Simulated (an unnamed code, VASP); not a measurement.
# CdI2: VASP beside the unnamed code

The input POSCAR:

```
CdI2
1.0
    4.2470087538      0.0000000000      0.0000000000
   -2.1235043769      3.6780174709      0.0000000000
    0.0000000000      0.0000000000      6.8950250881
Cd I
1 2
Direct
    0.0000000000      0.0000000000      0.0000000000
    0.3333333333      0.6666666667      0.2493934742
    0.6666666667      0.3333333333      0.7506065258
```

Contents of INCAR.step1:

```
PREC     = Accurate       # precision mode
ENCUT    = 400            # plane-wave cutoff, eV
EDIFF    = 1E-5           # SCF threshold, eV
ISMEAR   = 0              # smearing method
SIGMA    = 0.01           # smearing width, eV
LREAL    = F              # projectors in reciprocal space
LASPH    = T              # aspherical terms in the spheres
NELM     = 120            # most SCF steps
ALGO     = Normal         # electronic algorithm
ISIF     = 2              # what is computed and relaxed
LWAVE    = T              # write WAVECAR
NBANDS   = 20             # bands
GGA      = PE             # functional
GGA_COMPAT= F
```

The input INCAR.step2:

```
PREC     = Accurate       # precision mode
ENCUT    = 400            # plane-wave cutoff, eV
EDIFF    = 1E-6           # SCF threshold, eV
ISMEAR   = 0              # smearing method
SIGMA    = 0.01           # smearing width, eV
LREAL    = F              # projectors in reciprocal space
LASPH    = T              # aspherical terms in the spheres
NELM     = 120            # most SCF steps
ALGO     = Normal         # electronic algorithm
ISIF     = 2              # what is computed and relaxed
LWAVE    = F              # write WAVECAR
LCHARG   = T              # write CHGCAR
GGA      = PE             # functional
LHFCALC  = T              # exact exchange
AEXX     = 0.3            # exact-exchange fraction
PRECFOCK = Normal       
LELF     = T              # ELF
LVHAR    = T            
NBANDS   = 20             # bands
ISTART   = 1            
GGA_COMPAT= F
```

KPOINTS

```
regular mesh
0
Gamma
  6 6 2
```

Input for the unnamed code:

```yaml
crystal:
  lattice:
    - [4.2470087538, 0.0, 0.0]
    - [-2.1235043769, 3.6780174709, 0.0]
    - [0.0, 0.0, 6.8950250881]
  atoms:
    - { symbol: Cd, position: [0.0, 0.0, 0.0] }
    - { symbol: I, position: [0.3333333333, 0.6666666667, 0.2493934742] }
    - { symbol: I, position: [0.6666666667, 0.3333333333, 0.7506065258] }
kpoints:
  mp_grid: { grid: [6, 6, 2] }
hamiltonian:
  xc: { exchange: pbe, correlation: pbe, exx: { coeff: 0.3 } }
scf:
  occupations: { method: fixed }
  n_extra_bands: 4
output:
  forces: true
  stress: true
  eigenvalues: true
```

Alike in both runs: task single point; functional PBE-based global hybrid with a share of 0.3 of exact exchange; k mesh 6 × 6 × 2; no spin polarisation.

|  | VASP | unnamed code |
| --- | --- | --- |
| version | VASP 6.6.1 | unnamed code |
| potentials or method | VASP PAW PBE potentials, release 64 (Cd, I) | plane waves |
| plane-wave cutoff (eV) | 400 | 420 |
| occupations | gaussian, width 0.01 eV | fixed |
| valence electrons in the cell | 26 | 54 |

```csv
,VASP,unnamed code,unnamed code less VASP
gap on the k mesh at the Fermi level (eV),4.39,4.37,-0.014
pressure (GPa),0.3,0.6,+0.23
"traceless stress, the component that is largest in VASP (GPa)",-0.07,-0.07,-0.009
rms of the force components (eV/Å),0.044,0.052,+0.0078
```

VASP's potentials were made for PBE, not for PBE-based global hybrid. Atom by atom the forces differ by 0.008 eV/Å (rms over components). VASP's potentials hold 26 valence electrons a cell and the unnamed code's 54, so a difference there can come from the potentials and not from the codes. The unnamed code's warnings: stress exchange threshold loose, stress scf threshold loose.

The k mesh is coarse, so the values compare programs but aren't converged. Neither program's run includes spin-orbit coupling.

Cost of the runs:

|  | VASP | unnamed code |
| --- | --- | --- |
| wall time | not given | 70 s |
| run on | 1 core | 4 threads |
| processor | AMD EPYC 7R13 (Zen 3) | not recorded |
| launch command | `mpirun -np 1 vasp_std > vasp.out` | `dft run input.yaml --threads 4 --pin off --max-ram 3686MiB --backend cpu --events-out ev --progress --plain --runs-dir out` |

Each time is that of a single run on a host shared with other jobs, which can slow it. A time includes anything else that the run computed. The unnamed code was a development build. These times show the scale of the cost.
